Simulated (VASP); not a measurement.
SnO2:

```
Sn O
1.0
     3.23058    0.00000    0.00000
    -1.61529    2.79776    0.00000
     0.00000    0.00000   10.79056
Sn O
2 4
Direct
  0.00000 0.00000 0.50000
  0.00000 0.00000 0.00000
  0.66667 0.33333 0.40586
  0.66667 0.33333 0.09414
  0.33333 0.66667 0.59414
  0.33333 0.66667 0.90586
```

| Property | Result |
| --- | --- |
| Program | VASP 6.6.1 |
| Task | relaxation of cell and atoms |
| Functional | PBEsol |
| Potentials or basis | VASP PAW PBE potentials, release 64 (Sn_d, O) |
| Cutoff | 600 eV |
| k mesh | 12 × 12 × 2 |
| Occupations | gaussian, width 0.01 eV |
| Spin | no spin polarisation |

At the start: pressure -3.9 GPa; volume 16.25 Å³/atom.

**Question.** Where does the relaxation end?

**Answer.** Over 20 steps the energy falls by 7.1 meV/atom and the volume is 16.50 Å³/atom (+1.5 %); space group P6_3/mmc (No. 194, to 0.1 Å) before and after.

The path:
```csv
step,energy change (eV),largest force (eV/Å),pressure (GPa),volume (Å³)
1,0.0000,0.3363,-3.91,97.53
2,0.0374,0.5452,6.41,92.03
3,-0.0385,0.0071,0.03,95.17
4,-0.0385,0.0145,0.11,95.13
5,-0.0389,0.0036,0.12,95.19
6,-0.0391,0.0266,0.12,95.27
7,-0.0393,0.0363,-0.01,95.48
8,-0.0395,0.0610,-0.36,96.00
9,-0.0395,0.0604,-0.37,96.02
10,-0.0396,0.0589,-0.36,96.09
11,-0.0398,0.0557,-0.36,96.24
12,-0.0402,0.0493,-0.36,96.52
13,-0.0409,0.0358,-0.36,97.08
14,-0.0417,0.0075,-0.32,98.21
15,-0.0411,0.0541,-0.21,100.48
16,-0.0418,0.0153,-0.27,98.92
17,-0.0423,0.0351,0.10,98.83
18,-0.0423,0.0381,0.16,98.82
19,-0.0425,0.0135,0.07,98.92
20,-0.0426,0.0029,0.03,98.99
```

Final structure:
```xyz
6
Lattice="3.1953 0.0000 0.0000 -1.5977 2.7672 0.0000 0.0000 0.0000 11.1951" Properties=species:S:1:pos:R:3 pbc="T T T"
Sn    0.0000    0.0000    5.5975
Sn    0.0000    0.0000    0.0000
O     1.5977    0.9224    4.5899
O     1.5977    0.9224    1.0076
O     0.0000    1.8448    6.6052
O     0.0000    1.8448   10.1874
```

Caveat: the PAW data sets were made with another functional, which shifts forces and pressure a little.

Timing: the PBEsol cell relaxation behind this (6 atoms in its input) needed 27 min (wall time) on one MPI rank of virtual AMD Turin. Command: `mpirun -np 1 vasp_std > vasp.out`. The host was shared with other jobs.
